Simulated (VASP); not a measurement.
# Ni (Fm-3m) in VASP: further runs

The runs below take Ni through single point, with PBE.

Program: VASP 6.6.1. These are calculated values, not measurements. Logs are shortened: lines on timing, memory, paths and dates and some standing lists are left out, and cuts for length are marked.

**1. The cell of the first run**

Symmetry: Fm-3m, No. 225, cubic system. The conventional cell has a = 3.418 Å, b = 3.418 Å, c = 3.418 Å, α = 90.00°, β = 90.00°, γ = 90.00°. Ni (site symmetry m-3m) has 12 Ni at 2.42 Å within 3.2 Å.

**2. Single point, PBE (volume scaled by 0.92)**

The input, INCAR:

```
ALGO = Normal
EDIFF = 1E-6
ENCUT = 520
GGA = PE
ISIF = 2
ISMEAR = -1
LASPH = True
LCHARG = False
LREAL = False
LWAVE = False
NBANDS = 11
NELM = 100
PREC = Accurate
SIGMA = 0.1
```

The input, KPOINTS:

```
k-points
0
Gamma
  25 25 25
```

The input, POSCAR:

```
Ni
1.0
    0.0000000000      1.7090784659      1.7090784659
    1.7090784659      0.0000000000      1.7090784659
    1.7090784659      1.7090784659      0.0000000000
Ni
1
Direct
    0.0000000000      0.0000000000      0.0000000000
```

Potentials or basis: VASP PAW PBE potentials, release 64 (Ni).

On the command line:

```console
> cat potpaw_PBE.64/Ni/POTCAR > POTCAR
> mpirun -np 1 vasp_std > vasp.out
```

OUTCAR:

```text
EDIFF = 1E-6
   ENCUT = 520
   GGA = PE
   ISIF = 2
   ISMEAR = -1
   LASPH = True
   LREAL = False
   NELM = 100
   PREC = Accurate

 ion  position               nearest neighbor table
   1  0.000  0.000  0.000-

  LATTYP: Found a face centered cubic cell.
 ALAT       =     3.4181569318

  Lattice vectors:

 A1 = (   0.0000000000,   1.7090784659,   1.7090784659)
 A2 = (   1.7090784659,   0.0000000000,   1.7090784659)
 A3 = (   1.7090784659,   1.7090784659,   0.0000000000)

Analysis of symmetry for initial positions (statically):
=====================================================================
 Subroutine PRICEL returns:
 Original cell was already a primitive cell.

 Routine SETGRP: Setting up the symmetry group for a
 face centered cubic supercell.

 Subroutine GETGRP returns: Found 48 space group operations
 (whereof 48 operations were pure point group operations)
 out of a pool of 48 trial point group operations.

The static configuration has the point symmetry O_h .

Analysis of symmetry for dynamics (positions and initial velocities):
=====================================================================
 Subroutine PRICEL returns:
 Original cell was already a primitive cell.

 Routine SETGRP: Setting up the symmetry group for a
 face centered cubic supercell.

 Subroutine GETGRP returns: Found 48 space group operations
 (whereof 48 operations were pure point group operations)
 out of a pool of 48 trial point group operations.

The dynamic configuration has the point symmetry O_h .

 Subroutine INISYM returns: Found 48 space group operations
 (whereof 48 operations are pure point group operations),
 and found     1 'primitive' translations

----------------------------------------------------------------------------------------

                                     Primitive cell

  volume of cell :       9.9843

  direct lattice vectors                    reciprocal lattice vectors
     0.000000000  1.709078466  1.709078466    -0.292555321  0.292555321  0.292555321
     1.709078466  0.000000000  1.709078466     0.292555321 -0.292555321  0.292555321
     1.709078466  1.709078466  0.000000000     0.292555321  0.292555321 -0.292555321

  length of vectors
     2.417001946  2.417001946  2.417001946     0.506720681  0.506720681  0.506720681

  position of ions in fractional coordinates (direct lattice)
     0.000000000  0.000000000  0.000000000

  ion indices of the primitive-cell ions
   primitive index   ion index
                 1           1

----------------------------------------------------------------------------------------

 KPOINTS: k-points

Automatic generation of k-mesh.
 Grid dimensions read from file:
 generate k-points for:   25   25   25

 Generating k-lattice:

  Cartesian coordinates                     Fractional coordinates (reciprocal lattice)
    -0.011702213  0.011702213  0.011702213     0.040000000  0.000000000  0.000000000
     0.011702213 -0.011702213  0.011702213     0.000000000  0.040000000  0.000000000
     0.011702213  0.011702213 -0.011702213     0.000000000  0.000000000  0.040000000

  Length of vectors
     0.020268827  0.020268827  0.020268827

  Shift w.r.t. Gamma in fractional coordinates (k-lattice)
     0.000000000  0.000000000  0.000000000

 Subroutine IBZKPT returns following result:
 ===========================================

 Found    455 irreducible k-points:

 Following reciprocal coordinates:
            Coordinates               Weight
  0.000000  0.000000  0.000000      1.000000
  0.040000  0.000000  0.000000      8.000000
  0.080000  0.000000  0.000000      8.000000
  0.120000  0.000000  0.000000      8.000000
  0.160000  0.000000  0.000000      8.000000
  0.200000  0.000000  0.000000      8.000000
[... 16 lines left out ...]
  0.400000  0.040000  0.000000     24.000000
  0.440000  0.040000  0.000000     24.000000
 [... further k-points ...]
   k-points           NKPTS =    455   k-points in BZ     NKDIM =    455   number of bands    NBANDS=     11
   number of dos      NEDOS =    301   number of ions     NIONS =      1
   total plane-waves  NPLWV =   5832
   dimension x,y,z NGX =    18 NGY =   18 NGZ =   18
   dimension x,y,z NGXF=    36 NGYF=   36 NGZF=   36
   ions per type =               1
   NGX,Y,Z   is equivalent  to a cutoff of  12.38, 12.38, 12.38 a.u.
   NGXF,Y,Z  is equivalent  to a cutoff of  24.76, 24.76, 24.76 a.u.
 SYSTEM =  unknown system
   PREC   = accura    normal or accurate (medium, high low for compatibility)
   ISTART =      0    job   : 0-new  1-cont  2-samecut
   ICHARG =      2    charge: 1-file 2-atom 10-const
   ISPIN  =      1    spin polarized calculation?
   LNONCOLLINEAR =      F non collinear calculations
   LSORBIT =      F    spin-orbit coupling
   LASPH  =      T    aspherical Exc in radial PAW
   ENCUT  =  520.0 eV  38.22 Ry    6.18 a.u.   4.49  4.49  4.49*2*pi/ulx,y,z
   NELM   =    100;   NELMIN=  2; NELMDL= -5     # of ELM steps
   EDIFF  = 0.1E-05   stopping-criterion for ELM
   LREAL  =      F    real-space projection
   EDIFFG = 0.1E-04   stopping-criterion for IOM
   NSW    =      0    number of steps for IOM
   IBRION =     -1    ionic relax: 0-MD 1-quasi-New 2-CG
   NFREE  =      0    steps in history (QN), initial steepest desc. (CG)
   ISIF   =      2    stress and relaxation
   ISYM   =      2    0-nonsym 1-usesym 2-fastsym
   POTIM  = 0.5000    time-step for ionic-motion
   TEBEG  =    0.0;   TEEND  =   0.0 temperature during run
   PSTRESS=    0.0 pullay stress
   NELECT =      10.0000    total number of electrons
   NUPDOWN=      -1.0000    fix difference up-down
   EMIN   =  10.00;   EMAX   =-10.00  energy-range for DOS
   EFERMI =   0.00;   METHOD = LEGACY
   ISMEAR =    -1;   SIGMA  =   0.10  broadening in eV -4-tet -1-fermi 0-gaus
   EFERMI_NEDOS =   21; number of points for ismear=-14 and -15
   IALGO  =     38    algorithm
   IMIX   =      4    mixing-type and parameters
     AMIX     =   0.40;   BMIX     =  1.00
     AMIX_MAG =   1.60;   BMIX_MAG =  1.00
  volume/ion in A,a.u.               =       9.98        67.38
  Fermi-wavevector in a.u.,A,eV,Ry     =   1.637958  3.095292 36.503169  2.682907
  Thomas-Fermi vector in A             =   2.729011
   LORBIT       =      0    0 simple, 1 ext, 2 COOP (PROOUT), +10 PAW based schemes
   GGA     = PE    functional components
   LHFCALC =     F    Hartree Fock is set to
   AEXX    =    0.0000 exact exchange contribution
   IVDW    =     0    specifies the selected vdW correction
   LEPSILON=     F    determine dielectric tensor
   LRPA    =     F    only Hartree local field effects (RPA)
 non-spin polarized calculation
  energy-cutoff  :      520.00
  volume of cell :        9.98
 maximum number of plane-waves:       290
 NGX is ok and might be reduce to    18
   NGX =  9   NGY =  9   NGZ =  9

 number of electron      10.0000000 magnetization

 number of electron       9.9999992 magnetization

 Free energy of the ion-electron system (eV)
  ---------------------------------------------------
  ext. energy  EPLUGINS =         0.00000000
  ---------------------------------------------------
  free energy    TOTEN  =        -5.41472857 eV

  energy without entropy =       -5.33274721  energy(sigma->0) =       -5.37373789

 E-fermi :  10.4964     XC(G=0): -13.7695

 val. band max:       10.4962548778   @ k =  -0.4800   0.4000   0.0800
 cond. band min:      10.4968124207   @ k =  -0.4800   0.2400   0.0000
 fundamental gap:      0.0005575429
 Fermi energy:        10.4963606011

 k-point     1 :       0.0000    0.0000    0.0000
  band No.  band energies     occupation
      1       1.0101      2.00000
      2       8.3754      2.00000
      3       8.3754      2.00000
      4       8.3754      2.00000
      5       9.6216      1.99968
      6       9.6216      1.99968
      7      35.0253      0.00000
      8      39.6283      0.00000
      9      39.6283      0.00000
     10      39.6283      0.00000
     11      42.9742      0.00000

 k-point     2 :       0.0400    0.0000    0.0000
  band No.  band energies     occupation
      1       1.0771      2.00000
      2       8.3553      2.00000
      3       8.3919      2.00000
      4       8.3919      2.00000
      5       9.6140      1.99971
      6       9.6140      1.99971
      7      34.8899      0.00000
      8      38.6056      0.00000
      9      39.4891      0.00000
     10      39.4891      0.00000
     11      43.1825      0.00000

 k-point     3 :       0.0800    0.0000    0.0000
  band No.  band energies     occupation
      1       1.2766      2.00000
      2       8.2976      2.00000
      3       8.4381      2.00000
      4       8.4381      2.00000
      5       9.5947      1.99976
      6       9.5947      1.99976
      7      34.2525      0.00000
      8      37.1468      0.00000
      9      39.1560      0.00000
     10      39.1560      0.00000
     11      43.6973      0.00000

 k-point     4 :       0.1200    0.0000    0.0000
  band No.  band energies     occupation
      1       1.6037      2.00000
      2       8.2111      2.00000
      3       8.5035      2.00000
      4       8.5035      2.00000
      5       9.5741      1.99980
      6       9.5741      1.99980
      7      32.7471      0.00000
      8      36.3752      0.00000
      9      38.7581      0.00000
     10      38.7581      0.00000
     11      43.8275      0.00000

 k-point     5 :       0.1600    0.0000    0.0000
  band No.  band energies     occupation
      1       2.0491      2.00000
      2       8.1097      2.00000
      3       8.5690      2.00000
      4       8.5690      2.00000
      5       9.5704      1.99981
      6       9.5704      1.99981
      7      30.7539      0.00000
      8      36.0150      0.00000
      9      38.3682      0.00000
     10      38.3682      0.00000
     11      43.7907      0.00000
[... 211 lines left out ...]
 k-point    21 :       0.3200    0.0400    0.0000
  band No.  band energies     occupation
      1       4.3493      2.00000
      2       8.0028      2.00000
      3       8.5099      2.00000
      4       8.5617      2.00000
      5       9.8964      1.99505
      6      10.0430      1.97875
      7      23.3058      0.00000
      8      34.3388      0.00000
      9      35.9117      0.00000
     10      38.7434      0.00000
     11      40.7968      0.00000

 k-point    22 :       0.3600    0.0400    0.0000
  band No.  band energies     occupation
      1       4.8906      2.00000
      2       8.2608      2.00000
      3       8.4386      2.00000
      4       8.4985      2.00000
      5      10.1080      1.95967
      6      10.1924      1.90864
      7      21.4748      0.00000
      8      33.9772      0.00000
      9      35.7987      0.00000
     10      38.1452      0.00000
     11      40.4633      0.00000

 k-point    23 :       0.4000    0.0400    0.0000
  band No.  band energies     occupation
      1       5.2647      2.00000
      2       8.3649      2.00000
      3       8.4369      2.00000
      4       8.7167      2.00000
      5      10.3223      1.70157
      6      10.3357      1.66592
      7      19.8169      0.00000
      8      33.6648      0.00000
      9      35.7870      0.00000
     10      37.5291      0.00000
     11      40.2874      0.00000

 k-point    24 :       0.4400    0.0400    0.0000
  band No.  band energies     occupation
      1       5.4729      2.00000
      2       8.3159      2.00000
      3       8.3866      2.00000
      4       9.2397      1.99999
      5      10.4158      1.38236
      6      10.5892      0.56633
      7      18.4227      0.00000
      8      33.4238      0.00000
      9      35.8873      0.00000
     10      36.9651      0.00000
     11      40.2563      0.00000

 [... further k-points ...]

------------------------ aborting loop because EDIFF is reached ----------------------------------------

  FORCE on cell =-STRESS in cart. coord.  units (eV):
  Direction    XX          YY          ZZ          XY          YZ          ZX
  --------------------------------------------------------------------------------------
  -------------------------------------------------------------------------------------
  Total        1.2651699      1.2651699      1.2651699      0.0000000      0.0000000      0.0000000
  in kB      203.0221514    203.0221514    203.0221514      0.0000000      0.0000000      0.0000000
  external PRESSURE =     203.0221514 kB  Pullay stress =       0.0000000 kB

 VOLUME and BASIS-vectors are now :
 -----------------------------------------------------------------------------
  energy-cutoff  :      520.00
  volume of cell :        9.98
      direct lattice vectors                 reciprocal lattice vectors
     0.000000000  1.709078466  1.709078466    -0.292555321  0.292555321  0.292555321
     1.709078466  0.000000000  1.709078466     0.292555321 -0.292555321  0.292555321
     1.709078466  1.709078466  0.000000000     0.292555321  0.292555321 -0.292555321

 POSITION                                       TOTAL-FORCE (eV/Angst)
 -----------------------------------------------------------------------------------
      0.00000      0.00000      0.00000        -0.000000     -0.000000     -0.000000
 -----------------------------------------------------------------------------------
    total drift:                                0.000000     -0.000000     -0.000000

  FREE ENERGIE OF THE ION-ELECTRON SYSTEM (eV)
  ---------------------------------------------------
  free  energy   TOTEN  =        -5.4147285653 eV

  energy  without entropy=       -5.3327472128  energy(sigma->0) =       -5.37373789
```

Run time: 17 s. Hardware: 1 thread of Intel Xeon 6975P-C (Granite Rapids), shared host; peak memory 0.16 GiB.

What came out:

```yaml
Free_energy: -5.4147 eV
Pressure: 20.3 GPa
Band_gap_on_the_k_mesh: zero (band 5 reaches 10.67 eV, above the bottom of band 6 at 9.57 eV)
```

Caveat: the run has no spin polarisation.

(Part 1 of 3 ends here.)
